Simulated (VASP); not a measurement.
# CoSbH4 (F-43m) in VASP: a series of runs

CoSbH4 is run at these levels: PBE; tasks: single point.

Everything below comes from runs of VASP 6.6.1. Logs are shortened: lines on timing, memory, paths and dates and some standing lists are left out, and cuts for length are marked.

## Step 1: The cell of the first run

It takes space group F-43m (No. 216, cubic). The conventional cell has a = 5.839 Å, b = 5.839 Å, c = 5.839 Å, α = 90.00°, β = 90.00°, γ = 90.00°. Co (site symmetry -43m) has 12 H at 2.38 Å and 4 Sb at 2.53 Å within 3.1 Å. Within 3.3 Å of Sb (site symmetry -43m) lie 4 Co at 2.53 Å and 12 H at 2.53 Å. H (site symmetry 3m) has 3 H at 1.37 Å within 1.8 Å.

The cell was generated, and may not be a known phase.

## Step 2: Single point, PBE, collinear spin, ferromagnetic start

Input file INCAR:

```
PREC = Accurate ; ENCUT = 600
EDIFF = 1E-6 ; ISMEAR = 0
SIGMA = 0.2 ; LREAL = F
LASPH = T ; NELM = 200
ALGO = Normal ; ISIF = 2
LWAVE = F ; LCHARG = F
ISPIN = 2 ; MAGMOM = 3 0 0 0 0 0
LORBIT = 11 ; LMAXMIX = 4
GGA = PE ; NBANDS = 22
GGA_COMPAT = F
```

Input file KPOINTS:

```
Automatic mesh
0
Gamma
  4 4 4
```

Input file POSCAR:

```
CoSbH4
1.0
    0.0000000000      2.9196154460      2.9196154460
    2.9196154460      0.0000000000      2.9196154460
    2.9196154460      2.9196154460      0.0000000000
Co Sb H
1 1 4
Direct
    0.5000000000      0.5000000000      0.5000000000
    0.2500000000      0.2500000000      0.2500000000
    0.5008249157      0.8330583614      0.8330583614
    0.8330583614      0.5008249157      0.8330583614
    0.8330583614      0.8330583614      0.5008249157
    0.8330583614      0.8330583614      0.8330583614
```

Potentials or basis: VASP PAW PBE potentials, release 64 (Co, Sb, H).

Command:

```bash
> cat potpaw_PBE.64/Co/POTCAR potpaw_PBE.64/Sb/POTCAR potpaw_PBE.64/H/POTCAR > POTCAR
> mpirun -np 1 vasp_std > vasp.out
```

OUTCAR:

```text
PREC = Accurate
   ENCUT = 600
   EDIFF = 1E-6
   ISMEAR = 0
   LREAL = F
   LASPH = T
   NELM = 200
   ISIF = 2
   ISPIN = 2
   LORBIT = 11
   GGA = PE

 ion  position               nearest neighbor table
   1  0.500  0.500  0.500-   2 2.53   2 2.53   2 2.53   2 2.53
   2  0.250  0.250  0.250-   1 2.53   1 2.53   1 2.53   1 2.53
   3  0.501  0.833  0.833-
   4  0.833  0.501  0.833-
   5  0.833  0.833  0.501-
   6  0.833  0.833  0.833-

  LATTYP: Found a face centered cubic cell.
 ALAT       =     5.8392308920

  Lattice vectors:

 A1 = (   0.0000000000,   2.9196154460,   2.9196154460)
 A2 = (   2.9196154460,   0.0000000000,   2.9196154460)
 A3 = (   2.9196154460,   2.9196154460,   0.0000000000)

Analysis of symmetry for initial positions (statically):
=====================================================================
 Subroutine PRICEL returns:
 Original cell was already a primitive cell.

 Routine SETGRP: Setting up the symmetry group for a
 face centered cubic supercell.

 Subroutine GETGRP returns: Found 24 space group operations
 (whereof 24 operations were pure point group operations)
 out of a pool of 48 trial point group operations.

The static configuration has the point symmetry T_d .

Analysis of symmetry for dynamics (positions and initial velocities):
=====================================================================
 Subroutine PRICEL returns:
 Original cell was already a primitive cell.

 Routine SETGRP: Setting up the symmetry group for a
 face centered cubic supercell.

 Subroutine GETGRP returns: Found 24 space group operations
 (whereof 24 operations were pure point group operations)
 out of a pool of 48 trial point group operations.

The dynamic configuration has the point symmetry T_d .

Analysis of structural, dynamic, and magnetic symmetry:
=====================================================================
 Subroutine PRICEL returns:
 Original cell was already a primitive cell.

 Routine SETGRP: Setting up the symmetry group for a
 face centered cubic supercell.

 Subroutine GETGRP returns: Found 24 space group operations
 (whereof 24 operations were pure point group operations)
 out of a pool of 48 trial point group operations.

The overall configuration has the point symmetry T_d .

 Subroutine INISYM returns: Found 24 space group operations
 (whereof 24 operations are pure point group operations),
 and found     1 'primitive' translations

----------------------------------------------------------------------------------------

                                     Primitive cell

  volume of cell :      49.7745

  direct lattice vectors                    reciprocal lattice vectors
     0.000000000  2.919615446  2.919615446    -0.171255430  0.171255430  0.171255430
     2.919615446  0.000000000  2.919615446     0.171255430 -0.171255430  0.171255430
     2.919615446  2.919615446  0.000000000     0.171255430  0.171255430 -0.171255430

  length of vectors
     4.128959761  4.128959761  4.128959761     0.296623107  0.296623107  0.296623107

  position of ions in fractional coordinates (direct lattice)
     0.500000000  0.500000000  0.500000000
     0.250000000  0.250000000  0.250000000
     0.500824916  0.833058361  0.833058361
     0.833058361  0.500824916  0.833058361
     0.833058361  0.833058361  0.500824916
     0.833058361  0.833058361  0.833058361

  ion indices of the primitive-cell ions
   primitive index   ion index
                 1           1
                 2           2
                 3           3
                 4           4
                 5           5
                 6           6

----------------------------------------------------------------------------------------

 KPOINTS: Automatic mesh

Automatic generation of k-mesh.
 Grid dimensions read from file:
 generate k-points for:    4    4    4

 Generating k-lattice:

  Cartesian coordinates                     Fractional coordinates (reciprocal lattice)
    -0.042813858  0.042813858  0.042813858     0.250000000  0.000000000  0.000000000
     0.042813858 -0.042813858  0.042813858     0.000000000  0.250000000  0.000000000
     0.042813858  0.042813858 -0.042813858     0.000000000  0.000000000  0.250000000

  Length of vectors
     0.074155777  0.074155777  0.074155777

  Shift w.r.t. Gamma in fractional coordinates (k-lattice)
     0.000000000  0.000000000  0.000000000

 Subroutine IBZKPT returns following result:
 ===========================================

 Found      8 irreducible k-points:

 Following reciprocal coordinates:
            Coordinates               Weight
  0.000000  0.000000  0.000000      1.000000
  0.250000  0.000000  0.000000      8.000000
  0.500000  0.000000  0.000000      4.000000
  0.250000  0.250000  0.000000      6.000000
  0.500000  0.250000  0.000000     24.000000
 -0.250000  0.250000  0.000000     12.000000
  0.500000  0.500000  0.000000      3.000000
 -0.250000  0.500000  0.250000      6.000000
   k-points           NKPTS =      8   k-points in BZ     NKDIM =      8   number of bands    NBANDS=     22
   number of dos      NEDOS =    301   number of ions     NIONS =      6
   total plane-waves  NPLWV =  46656
   dimension x,y,z NGX =    36 NGY =   36 NGZ =   36
   dimension x,y,z NGXF=    72 NGYF=   72 NGZF=   72
   ions per type =               1   1   4
   NGX,Y,Z   is equivalent  to a cutoff of  14.49, 14.49, 14.49 a.u.
   NGXF,Y,Z  is equivalent  to a cutoff of  28.99, 28.99, 28.99 a.u.
 SYSTEM =  unknown system
   PREC   = accura    normal or accurate (medium, high low for compatibility)
   ISTART =      0    job   : 0-new  1-cont  2-samecut
   ICHARG =      2    charge: 1-file 2-atom 10-const
   ISPIN  =      2    spin polarized calculation?
   LNONCOLLINEAR =      F non collinear calculations
   LSORBIT =      F    spin-orbit coupling
   LASPH  =      T    aspherical Exc in radial PAW
   ENCUT  =  600.0 eV  44.10 Ry    6.64 a.u.   8.25  8.25  8.25*2*pi/ulx,y,z
   NELM   =    200;   NELMIN=  2; NELMDL= -5     # of ELM steps
   EDIFF  = 0.1E-05   stopping-criterion for ELM
   LREAL  =      F    real-space projection
   EDIFFG = 0.1E-04   stopping-criterion for IOM
   NSW    =      0    number of steps for IOM
   IBRION =     -1    ionic relax: 0-MD 1-quasi-New 2-CG
   NFREE  =      0    steps in history (QN), initial steepest desc. (CG)
   ISIF   =      2    stress and relaxation
   ISYM   =      2    0-nonsym 1-usesym 2-fastsym
   POTIM  = 0.5000    time-step for ionic-motion
   TEBEG  =    0.0;   TEEND  =   0.0 temperature during run
   PSTRESS=    0.0 pullay stress
   NELECT =      18.0000    total number of electrons
   NUPDOWN=      -1.0000    fix difference up-down
   EMIN   =  10.00;   EMAX   =-10.00  energy-range for DOS
   EFERMI =   0.00;   METHOD = LEGACY
   ISMEAR =     0;   SIGMA  =   0.20  broadening in eV -4-tet -1-fermi 0-gaus
   EFERMI_NEDOS =   21; number of points for ismear=-14 and -15
   IALGO  =     38    algorithm
   IMIX   =      4    mixing-type and parameters
     AMIX     =   0.40;   BMIX     =  1.00
     AMIX_MAG =   1.60;   BMIX_MAG =  1.00
  volume/ion in A,a.u.               =       8.30        55.98
  Fermi-wavevector in a.u.,A,eV,Ry     =   1.166353  2.204088 18.509085  1.360379
  Thomas-Fermi vector in A             =   2.302867
   LORBIT       =     11    0 simple, 1 ext, 2 COOP (PROOUT), +10 PAW based schemes
   GGA     = PE    functional components
   LHFCALC =     F    Hartree Fock is set to
   AEXX    =    0.0000 exact exchange contribution
   IVDW    =     0    specifies the selected vdW correction
   LEPSILON=     F    determine dielectric tensor
   LRPA    =     F    only Hartree local field effects (RPA)
 spin polarized calculation
 Gauss-broadening in eV      SIGMA  =   0.20
  energy-cutoff  :      600.00
  volume of cell :       49.77
 maximum number of plane-waves:      1687
 NGX is ok and might be reduce to    36

 number of electron      18.0000002 magnetization       0.5598312

 Free energy of the ion-electron system (eV)
  ---------------------------------------------------
  ext. energy  EPLUGINS =         0.00000000
  ---------------------------------------------------
  free energy    TOTEN  =       -19.12086824 eV

  energy without entropy =      -19.07598300  energy(sigma->0) =      -19.09842562

 E-fermi :   7.3787     XC(G=0): -11.0696

 val. band max:        7.3426970341   @ k =  -0.2500   0.2500   0.0000
 cond. band min:       7.5435585191   @ k =   0.2500   0.2500   0.0000
 fundamental gap:      0.2008614850
 Fermi energy:         7.3786506351

 spin component 1

 k-point     1 :       0.0000    0.0000    0.0000
  band No.  band energies     occupation
      1      -6.1235      1.00000
      2       2.0076      1.00000
      3       3.8815      1.00000
      4       3.8815      1.00000
      5       3.8815      1.00000
      6       5.8496      1.00000
[... 181 lines left out ...]
     20      20.9917      0.00000
     21      22.1429      0.00000
 Fermi energy:         7.3786506351

 spin component 2

 k-point     1 :       0.0000    0.0000    0.0000
  band No.  band energies     occupation
      1      -6.1030      1.00000
      2       2.0372      1.00000
      3       4.0975      1.00000
      4       4.0975      1.00000
      5       4.0975      1.00000
      6       6.2985      1.00000
[... 181 lines left out ...]
     20      21.0439      0.00000
     21      22.1975      0.00000
 [bands above 21 left out]

------------------------ aborting loop because EDIFF is reached ----------------------------------------

  FORCE on cell =-STRESS in cart. coord.  units (eV):
  Direction    XX          YY          ZZ          XY          YZ          ZX
  --------------------------------------------------------------------------------------
  -------------------------------------------------------------------------------------
  Total       -0.1044293     -0.1044293     -0.1044293     -0.0000000      0.0000000     -0.0000000
  in kB       -3.3614448     -3.3614448     -3.3614448     -0.0000000      0.0000000     -0.0000000
  external PRESSURE =      -3.3614448 kB  Pullay stress =       0.0000000 kB

 VOLUME and BASIS-vectors are now :
 -----------------------------------------------------------------------------
  energy-cutoff  :      600.00
  volume of cell :       49.77
      direct lattice vectors                 reciprocal lattice vectors
     0.000000000  2.919615446  2.919615446    -0.171255430  0.171255430  0.171255430
     2.919615446  0.000000000  2.919615446     0.171255430 -0.171255430  0.171255430
     2.919615446  2.919615446  0.000000000     0.171255430  0.171255430 -0.171255430

 POSITION                                       TOTAL-FORCE (eV/Angst)
 -----------------------------------------------------------------------------------
      2.91962      2.91962      2.91962        -0.000000     -0.000000     -0.000000
      1.45981      1.45981      1.45981        -0.000000     -0.000000     -0.000000
      4.86442      3.89443      3.89443         0.000752     -0.000752     -0.000752
      3.89443      4.86442      3.89443        -0.000752      0.000752     -0.000752
      3.89443      3.89443      4.86442        -0.000752     -0.000752      0.000752
      4.86442      4.86442      4.86442         0.000752      0.000752      0.000752
 -----------------------------------------------------------------------------------
    total drift:                               -0.000000     -0.000000      0.000000

  FREE ENERGIE OF THE ION-ELECTRON SYSTEM (eV)
  ---------------------------------------------------
  free  energy   TOTEN  =       -19.1208682394 eV

  energy  without entropy=      -19.0759829993  energy(sigma->0) =      -19.09842562

 total charge

# of ion       s       p       d       tot
------------------------------------------
    1        0.412   0.373   7.461   8.246
    2        1.147   1.194   0.090   2.431
    3        0.405   0.026   0.000   0.430
    4        0.405   0.026   0.000   0.430
    5        0.405   0.026   0.000   0.430
    6        0.405   0.026   0.000   0.430
--------------------------------------------------
tot          3.177   1.671   7.551  12.398

 magnetization (x)

# of ion       s       p       d       tot
------------------------------------------
    1        0.000   0.007   0.520   0.528
    2        0.017  -0.010  -0.002   0.005
    3        0.003   0.000   0.000   0.003
    4        0.003   0.000   0.000   0.003
    5        0.003   0.000   0.000   0.003
    6        0.003   0.000   0.000   0.003
--------------------------------------------------
tot          0.030  -0.002   0.518   0.546
```

Run time: 40 s. Hardware: 1 thread of Intel Xeon 8481C, shared host; peak memory 0.24 GiB.

Results:

```yaml
Free_energy: -19.1209 eV
Pressure: -0.3 GPa
Net_moment: 0.56 μB per cell
Site_moments: Co +0.53; Sb +0.01; H +0.00 μB
Valence_electrons_inside_the_program's_atomic_spheres: Co 8.25; Sb 2.43; H 0.43
```

Caveat: the k points lie up to 0.47 Å⁻¹ apart; spin-orbit coupling is left out, which moves the levels of the heavy elements; a cell with one magnetic atom can't hold antiferromagnetic order, which such compounds often take.

## Step 3: Single point, PBE, collinear spin, ferromagnetic start

This run uses another cell than the first one, of 8.32 Å³/atom.

Input file INCAR:

```
SYSTEM = CoSbH4
  PREC = Accurate
  ENCUT = 600
  EDIFF = 1E-6
  ISMEAR = 0
  SIGMA = 0.2
  LREAL = .False.
  LASPH = .True.
  NELM = 200
  ALGO = Normal
  ISIF = 2
  LWAVE = .False.
  LCHARG = .False.
  ISPIN = 2
  MAGMOM = 3 0 0 0 0 0
  LORBIT = 11
  LMAXMIX = 4
  GGA = PE
  NBANDS = 22
  GGA_COMPAT = .False.
```

Input file KPOINTS:

```
regular mesh
0
Gamma
  4 4 4
  0 0 0
```

Input file POSCAR:

```
CoSbH4
1.0
    0.0000000000      2.9229645458      2.9229645458
    2.9229645458      0.0000000000      2.9229645458
    2.9229645458      2.9229645458      0.0000000000
Co Sb H
1 1 4
Direct
    0.0000000000      0.0000000000      0.0000000000
    0.7500000000      0.7500000000      0.7500000000
    1.0004030600      0.3331989800      0.3331989800
    0.3331989800      0.3331989800      1.0004030600
    0.3331989800      0.3331989800      0.3331989800
    0.3331989800      1.0004030600      0.3331989800
```

Potentials or basis: VASP PAW PBE potentials, release 64 (Co, Sb, H).

Command:

```bash
> cat potpaw_PBE.64/Co/POTCAR potpaw_PBE.64/Sb/POTCAR potpaw_PBE.64/H/POTCAR > POTCAR
> mpirun -np 1 vasp_std > vasp.out
```

Run time: 31 s. Hardware: 1 thread of Intel Xeon 8481C, shared host; peak memory 0.24 GiB.

Results (log left out):

```yaml
Free_energy: -19.1204 eV
Pressure: -0.7 GPa
Largest_force: 0.011 eV/Å
Net_moment: 0.57 μB per cell
Site_moments: Co +0.53; Sb +0.00; H +0.00 μB
Valence_electrons_inside_the_program's_atomic_spheres: Co 8.24; Sb 2.43; H 0.43
```

Forces on the atoms (eV/Å):
```
Co   0.000  0.000  0.000
Sb   0.000  0.000  0.000
H   -0.006  0.006  0.006
H    0.006  0.006 -0.006
H   -0.006 -0.006 -0.006
H    0.006 -0.006  0.006
```

Levels at points of the mesh, in eV from the Fermi level:
Spin up:
| k point | band 5 | band 6 | band 7 | band 8 | band 9 | band 10 | band 11 | band 12 | band 13 | band 14 |
| --- | --- | --- | --- | --- | --- | --- | --- | --- | --- | --- |
| (0.00, 0.00, 0.00) | -3.48 | -1.52 | -1.52 | 1.14 | 1.14 | 1.14 | 3.09 | 3.09 | 3.09 | 4.52 |
| (0.50, 0.00, 0.00) | -2.07 | -1.52 | -1.52 | -1.10 | -0.31 | -0.31 | 1.13 | 1.57 | 1.57 | 8.47 |
| (0.50, 0.50, 0.00) | -3.84 | -1.59 | -1.59 | -1.46 | -1.36 | -0.31 | 1.64 | 5.22 | 5.22 | 8.04 |
Spin down:
```csv
k point,band 5,band 6,band 7,band 8,band 9,band 10,band 11,band 12,band 13,band 14
"(0.00, 0.00, 0.00)",-3.27,-1.07,-1.07,1.36,1.36,1.36,3.23,3.23,3.23,4.56
"(0.50, 0.00, 0.00)",-1.87,-1.10,-1.10,-0.93,-0.23,-0.23,1.37,1.88,1.88,8.55
"(0.50, 0.50, 0.00)",-3.83,-1.12,-1.11,-1.11,-0.88,0.20,1.85,5.28,5.28,8.08
```

Caveat: the k points lie up to 0.47 Å⁻¹ apart; spin-orbit coupling is left out, which moves the levels of the heavy elements; a cell with one magnetic atom can't hold antiferromagnetic order, which such compounds often take.
